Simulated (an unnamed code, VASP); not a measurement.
One calculation of MgSe, two programs

The input INCAR:

```
ALGO = Normal ; EDIFF = 1E-6
ENCUT = 600 ; GGA = PE
GGA_COMPAT = False ; ISIF = 2
ISMEAR = 0 ; LASPH = True
LCHARG = False ; LREAL = False
LWAVE = False ; NBANDS = 11
NELM = 120 ; PREC = Accurate
SIGMA = 0.1
```

KPOINTS

```
k-points
0
Gamma
  6 6 6
```

Contents of POSCAR:

```
MgSe
1.0
    0.0000000000      2.9822970943      2.9822970943
    2.9822970943      0.0000000000      2.9822970943
    2.9822970943      2.9822970943      0.0000000000
Mg Se
1 1
Direct
    0.0000000000      0.0000000000      0.0000000000
    0.7500000000      0.7500000000      0.7500000000
```

Input for the unnamed code:

```yaml
crystal:
  lattice:
    - [0.0, 2.9822970943, 2.9822970943]
    - [2.9822970943, 0.0, 2.9822970943]
    - [2.9822970943, 2.9822970943, 0.0]
  atoms:
    - { symbol: Mg, position: [0.0, 0.0, 0.0] }
    - { symbol: Se, position: [0.75, 0.75, 0.75] }
basis:
  ecutwfc: 420
kpoints:
  mp_grid: { grid: [6, 6, 6] }
hamiltonian:
  xc: pbe
scf:
  occupations: { method: gaussian, width: 0.1 }
output:
  forces: true
  stress: true
  eigenvalues: true
```

Alike in both runs: task single point; functional PBE; k mesh 6 × 6 × 6; occupations gaussian, width 0.1 eV; no spin polarisation.

|  | VASP | unnamed code |
| --- | --- | --- |
| version | VASP 6.6.1 | unnamed code |
| potentials or method | VASP PAW PBE potentials, release 64 (Mg, Se), cutoff 600 eV | scalar-relativistic, plane waves, PAW |
| valence electrons in the cell | 8 | 26 |

The unnamed code gave:

| Item | Value |
| --- | --- |
| gap on the k mesh at the Fermi level (eV) | 2.61 |
| least direct gap on the mesh (eV) | 2.61 |
| pressure (GPa) | 0.7 |

Question: What did VASP give for the same quantities?

Answer: gap on the k mesh at the Fermi level (eV): 2.60; least direct gap on the mesh (eV): 2.60; pressure (GPa): 0.7.

VASP's potentials hold 8 valence electrons a cell and the unnamed code's 26, so a difference there can come from the potentials and not from the codes.
